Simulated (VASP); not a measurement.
# Pd in VASP: relaxation of the atoms with r2SCAN

Aim: the relaxation of the atoms of Pd with r2SCAN.

All numbers are computed with VASP 6.6.1; they aren't measurements. Logs are shortened: lines on timing, memory, paths and dates and some standing lists are left out, and cuts for length are marked.

## Step 1: The cell of the first run

The cell holds a slab with vacuum, 6 atoms: a = 2.763 Å, b = 2.763 Å, c = 26.280 Å, α = 90.00°, β = 90.00°, γ = 120.00°.

## Step 2: Relaxation of the atoms, r2SCAN

Contents of POSCAR:

```
Pd
1.0
    2.7629892873      0.0000000000      0.0000000000
   -1.3814946436      2.3928189132      0.0000000000
    0.0000000000      0.0000000000     26.2798565309
Pd
6
Direct
    0.6666666667      0.3333333333      0.2853896859
    0.3333333333      0.6666666667      0.3712338115
    0.0000000000      0.0000000000      0.4570779372
    0.6666666667      0.3333333333      0.5429220628
    0.3333333333      0.6666666667      0.6287661885
    0.0000000000      0.0000000000      0.7146103141
```

Contents of INCAR.step1:

```
SYSTEM = Pd
PREC = Accurate
ENCUT = 500
ISMEAR = 0
SIGMA = 0.1
LREAL = .False.
LASPH = .True.
NELM = 120
LDIPOL = .True.
IDIPOL = 3
DIPOL = 0.5 0.5 0.500
GGA = PE
ALGO = Normal
EDIFF = 1E-5
LWAVE = .True.
LCHARG = .False.
GGA_COMPAT = .False.
IBRION = 2
EDIFFG = -0.01
NELMIN = 4
NSW = 100
NELMDL = -8
KPAR = 4
```

Contents of INCAR.step2:

```
SYSTEM = Pd
PREC = Accurate
ENCUT = 500
EDIFF = 1E-7
ISMEAR = 0
SIGMA = 0.1
LREAL = .False.
LASPH = .True.
NELM = 120
ALGO = Normal
ISIF = 2
LWAVE = .False.
LCHARG = .False.
LDIPOL = .True.
IDIPOL = 3
DIPOL = 0.5 0.5 0.500
METAGGA = R2SCAN
LMIXTAU = .True.
IBRION = 2
NSW = 80
EDIFFG = -0.02
ISTART = 1
GGA_COMPAT = .False.
NELMIN = 4
KPAR = 4
```

Contents of KPOINTS:

```
Automatic mesh
0
Gamma
  15 15 1
  0 0 0
```

Potentials or basis: VASP PAW PBE potentials, release 64 (Pd).

The run is started by

```console
$ cat potpaw_PBE.64/Pd/POTCAR > POTCAR
$ cp INCAR.step1 INCAR
$ mpirun -np 4 vasp_std > vasp.out
$ cp INCAR.step2 INCAR
$ mpirun -np 4 vasp_std > vasp.out
```

OUTCAR:

```text
SYSTEM = Pd
   PREC = Accurate
   ENCUT = 500
   EDIFF = 1E-7
   ISMEAR = 0
   LREAL = .False.
   LASPH = .True.
   NELM = 120
   ISIF = 2
   METAGGA = R2SCAN
   IBRION = 2
   NSW = 80
   EDIFFG = -0.02
   ISTART = 1
   NELMIN = 4

 ion  position               nearest neighbor table
   1  0.667  0.333  0.285-   2 2.76   2 2.76   2 2.76
   2  0.333  0.667  0.371-   1 2.76   1 2.76   1 2.76   3 2.76   3 2.76   3 2.76
   3  0.000  0.000  0.457-   4 2.76   4 2.76   4 2.76   2 2.76   2 2.76   2 2.76
   4  0.667  0.333  0.543-   3 2.76   3 2.76   3 2.76   5 2.76   5 2.76   5 2.76
   5  0.333  0.667  0.629-   6 2.76   6 2.76   6 2.76   4 2.76   4 2.76   4 2.76
   6  0.000  0.000  0.715-   5 2.76   5 2.76   5 2.76

  LATTYP: Found a hexagonal cell.
 ALAT       =     2.7629892873
 C/A-ratio  =     9.5113856039

  Lattice vectors:

 A1 = (   2.7629892873,   0.0000000000,   0.0000000000)
 A2 = (  -1.3814946436,   2.3928189132,   0.0000000000)
 A3 = (   0.0000000000,   0.0000000000,  26.2798565309)

Analysis of symmetry for initial positions (statically):
=====================================================================
 Subroutine PRICEL returns:
 Original cell was already a primitive cell.

 Routine SETGRP: Setting up the symmetry group for a
 hexagonal supercell.

 Subroutine GETGRP returns: Found 12 space group operations
 (whereof  6 operations were pure point group operations)
 out of a pool of 24 trial point group operations.

The static configuration has the point symmetry C_3v.
 The point group associated with its full space group is D_3d.

Analysis of symmetry for dynamics (positions and initial velocities):
=====================================================================
 Subroutine PRICEL returns:
 Original cell was already a primitive cell.

 Routine SETGRP: Setting up the symmetry group for a
 hexagonal supercell.

 Subroutine GETGRP returns: Found 12 space group operations
 (whereof  6 operations were pure point group operations)
 out of a pool of 24 trial point group operations.

The dynamic configuration has the point symmetry C_3v.
 The point group associated with its full space group is D_3d.

 Subroutine INISYM returns: Found 12 space group operations
 (whereof  6 operations are pure point group operations),
 and found     1 'primitive' translations

----------------------------------------------------------------------------------------

                                     Primitive cell

  volume of cell :     173.7449

  direct lattice vectors                    reciprocal lattice vectors
     2.762989287  0.000000000  0.000000000     0.361926847  0.208958562  0.000000000
    -1.381494644  2.392818913  0.000000000     0.000000000  0.417917125  0.000000000
     0.000000000  0.000000000 26.279856531     0.000000000  0.000000000  0.038051958

  length of vectors
     2.762989287  2.762989287 26.279856531     0.417917125  0.417917125  0.038051958

  position of ions in fractional coordinates (direct lattice)
     0.666666667  0.333333333  0.285389686
     0.333333333  0.666666667  0.371233811
     0.000000000  0.000000000  0.457077937
     0.666666667  0.333333333  0.542922063
     0.333333333  0.666666667  0.628766189
     0.000000000  0.000000000  0.714610314

  ion indices of the primitive-cell ions
   primitive index   ion index
                 1           1
                 2           2
                 3           3
                 4           4
                 5           5
                 6           6

----------------------------------------------------------------------------------------

 KPOINTS: Automatic mesh

Automatic generation of k-mesh.
 Grid dimensions read from file:
 generate k-points for:   15   15    1

 Generating k-lattice:

  Cartesian coordinates                     Fractional coordinates (reciprocal lattice)
     0.024128456  0.013930571  0.000000000     0.066666667 -0.000000000  0.000000000
     0.000000000  0.027861142  0.000000000     0.000000000  0.066666667  0.000000000
     0.000000000  0.000000000  0.038051958     0.000000000  0.000000000  1.000000000

  Length of vectors
     0.027861142  0.027861142  0.038051958

  Shift w.r.t. Gamma in fractional coordinates (k-lattice)
     0.000000000  0.000000000  0.000000000

 Subroutine IBZKPT returns following result:
 ===========================================

 Found     27 irreducible k-points:

 Following reciprocal coordinates:
            Coordinates               Weight
  0.000000  0.000000  0.000000      1.000000
  0.066667 -0.000000  0.000000      6.000000
  0.133333 -0.000000  0.000000      6.000000
  0.200000 -0.000000  0.000000      6.000000
  0.266667 -0.000000  0.000000      6.000000
  0.333333 -0.000000  0.000000      6.000000
[... 16 lines left out ...]
  0.333333  0.200000  0.000000     12.000000
  0.400000  0.200000  0.000000      6.000000
 [... further k-points ...]
   k-points           NKPTS =     27   k-points in BZ     NKDIM =     27   number of bands    NBANDS=     36
   number of dos      NEDOS =    301   number of ions     NIONS =      6
   total plane-waves  NPLWV =  76800
   dimension x,y,z NGX =    20 NGY =   20 NGZ =  192
   dimension x,y,z NGXF=    40 NGYF=   40 NGZF=  384
   ions per type =               6
   NGX,Y,Z   is equivalent  to a cutoff of  12.03, 12.03, 12.15 a.u.
   NGXF,Y,Z  is equivalent  to a cutoff of  24.07, 24.07, 24.29 a.u.
 SYSTEM =  Pd
   PREC   = accura    normal or accurate (medium, high low for compatibility)
   ISTART =      1    job   : 0-new  1-cont  2-samecut
   ICHARG =      0    charge: 1-file 2-atom 10-const
   ISPIN  =      1    spin polarized calculation?
   LNONCOLLINEAR =      F non collinear calculations
   LSORBIT =      F    spin-orbit coupling
   LASPH  =      T    aspherical Exc in radial PAW
   ENCUT  =  500.0 eV  36.75 Ry    6.06 a.u.   5.04  5.04 47.91*2*pi/ulx,y,z
   NELM   =    120;   NELMIN=  4; NELMDL=  0     # of ELM steps
   EDIFF  = 0.1E-06   stopping-criterion for ELM
   LREAL  =      F    real-space projection
   EDIFFG = -.2E-01   stopping-criterion for IOM
   NSW    =     80    number of steps for IOM
   IBRION =      2    ionic relax: 0-MD 1-quasi-New 2-CG
   NFREE  =      1    steps in history (QN), initial steepest desc. (CG)
   ISIF   =      2    stress and relaxation
   ISYM   =      2    0-nonsym 1-usesym 2-fastsym
   POTIM  = 0.5000    time-step for ionic-motion
   TEBEG  =    0.0;   TEEND  =   0.0 temperature during run
   PSTRESS=    0.0 pullay stress
   NELECT =      60.0000    total number of electrons
   NUPDOWN=      -1.0000    fix difference up-down
   EMIN   =  10.00;   EMAX   =-10.00  energy-range for DOS
   EFERMI =   0.00;   METHOD = LEGACY
   ISMEAR =     0;   SIGMA  =   0.10  broadening in eV -4-tet -1-fermi 0-gaus
   EFERMI_NEDOS =   21; number of points for ismear=-14 and -15
   IALGO  =     38    algorithm
   IMIX   =      4    mixing-type and parameters
     AMIX     =   0.40;   BMIX     =  1.00
     AMIX_MAG =   1.60;   BMIX_MAG =  1.00
  volume/ion in A,a.u.               =      28.96       195.41
  Fermi-wavevector in a.u.,A,eV,Ry     =   1.148562  2.170468 17.948744  1.319195
  Thomas-Fermi vector in A             =   2.285237
   LORBIT       =      0    0 simple, 1 ext, 2 COOP (PROOUT), +10 PAW based schemes
   METAGGA = R2SCAN    functional components
   LHFCALC =     F    Hartree Fock is set to
   AEXX    =    0.0000 exact exchange contribution
   IVDW    =     0    specifies the selected vdW correction
   LEPSILON=     F    determine dielectric tensor
   LRPA    =     F    only Hartree local field effects (RPA)
 conjugate gradient relaxation of ions
 non-spin polarized calculation
 Gauss-broadening in eV      SIGMA  =   0.10
  energy-cutoff  :      500.00
  volume of cell :      173.74
 maximum number of plane-waves:      4473
   NGX = 11   NGY = 11   NGZ = 95

--------------------------------------- Ionic step        1  -------------------------------------------

 number of electron      59.9999989 magnetization

 Free energy of the ion-electron system (eV)
  ---------------------------------------------------
  ext. energy  EPLUGINS =         0.00000000
  ---------------------------------------------------
  free energy    TOTEN  =      -136.45108757 eV

  energy without entropy =     -136.38587807  energy(sigma->0) =     -136.41848282

------------------------ aborting loop because EDIFF is reached ----------------------------------------

 vacuum level on the upper side and lower side of the slab       (xc-potential included)         0.008         0.010

  FORCE on cell =-STRESS in cart. coord.  units (eV):
  Direction    XX          YY          ZZ          XY          YZ          ZX
  --------------------------------------------------------------------------------------
  -------------------------------------------------------------------------------------
  Total       -1.9206461     -1.9206461      0.2831488     -0.0000000      0.0000000     -0.0000000
  in kB      -17.7111148    -17.7111148      2.6110384     -0.0000000      0.0000000     -0.0000000
  external PRESSURE =     -10.9370637 kB  Pullay stress =       0.0000000 kB
[... 107 lines left out ...]
--------------------------------------- Ionic step        4  -------------------------------------------

 number of electron      59.9999991 magnetization

 dipolmoment           0.000000      0.000000     -0.000002 electrons x Angstroem

 Free energy of the ion-electron system (eV)
  ---------------------------------------------------
  ext. energy  EPLUGINS =         0.00000000
  ---------------------------------------------------
  free energy    TOTEN  =      -136.45253638 eV

  energy without entropy =     -136.38780295  energy(sigma->0) =     -136.42016966

 E-fermi :   2.3218     XC(G=0):  -7.8140

 val. band max:        2.3085218783   @ k =   0.4000  -0.0000   0.0000
 cond. band min:       2.3245648954   @ k =   0.4667  -0.0000   0.0000
 fundamental gap:      0.0160430171
 Fermi energy:         2.3218094042

 k-point     1 :       0.0000    0.0000    0.0000
  band No.  band energies     occupation
      1      -4.5403      2.00000
      2      -3.8828      2.00000
      3      -3.1534      2.00000
      4      -2.9732      2.00000
      5      -2.6738      2.00000
      6      -2.6315      2.00000
[... 925 lines left out ...]
     35       8.2094      0.00000
     36       8.5660      0.00000

 [... further k-points ...]

------------------------ aborting loop because EDIFF is reached ----------------------------------------

 vacuum level on the upper side and lower side of the slab       (xc-potential included)        -0.001        -0.001

  FORCE on cell =-STRESS in cart. coord.  units (eV):
  Direction    XX          YY          ZZ          XY          YZ          ZX
  --------------------------------------------------------------------------------------
  -------------------------------------------------------------------------------------
  Total       -1.9980223     -1.9980223      0.0993255     -0.0000000      0.0000000     -0.0000000
  in kB      -18.4246350    -18.4246350      0.9159239     -0.0000000      0.0000000     -0.0000000
  external PRESSURE =     -11.9777820 kB  Pullay stress =       0.0000000 kB
[... 21 lines left out ...]
  FREE ENERGIE OF THE ION-ELECTRON SYSTEM (eV)
  ---------------------------------------------------
  free  energy   TOTEN  =      -136.4525363753 eV

  energy  without entropy=     -136.3878029524  energy(sigma->0) =     -136.42016966

 reached required accuracy - stopping structural energy minimisation

 vacuum level on the upper side and lower side of the slab         7.531         7.530
```

Run time: 39 min. Hardware: 4 MPI ranks of Oxide Virtual Turin-like, shared host; peak memory 0.36 GiB.

What came out:

| Item | Value |
| --- | --- |
| Free energy | -136.4525 eV |
| Energy gained by relaxing | 0.2 meV/atom |
| Ionic steps | 4 |
| Largest force after relaxing | 0.012 eV/Å |
| Band gap on the k mesh | zero (bands 30 and 31 overlap by 1.01 eV) |

Forces in eV/Å, atoms in the order of the input:
```
Pd   0.000  0.000 -0.009
Pd   0.000  0.000 -0.007
Pd   0.000  0.000  0.012
Pd   0.000  0.000 -0.012
Pd   0.000  0.000  0.007
Pd   0.000  0.000  0.009
```

The path:
```csv
step,energy change (eV),largest force (eV/Å),pressure (GPa)
1,0.0000,0.1073,-1.09
2,-0.0012,0.0378,-1.15
3,-0.0013,0.0394,-1.18
4,-0.0014,0.0119,-1.20
```

Final structure:
```
Pd
1.0
     2.76299    0.00000    0.00000
    -1.38149    2.39282    0.00000
     0.00000    0.00000   26.27986
Pd
6
Direct
  0.66667 0.33333 0.28511
  0.33333 0.66667 0.37153
  0.00000 0.00000 0.45709
  0.66667 0.33333 0.54291
  0.33333 0.66667 0.62847
  0.00000 0.00000 0.71489
```

Caveat: the PAW data sets were made with another functional, which shifts forces and pressure a little.
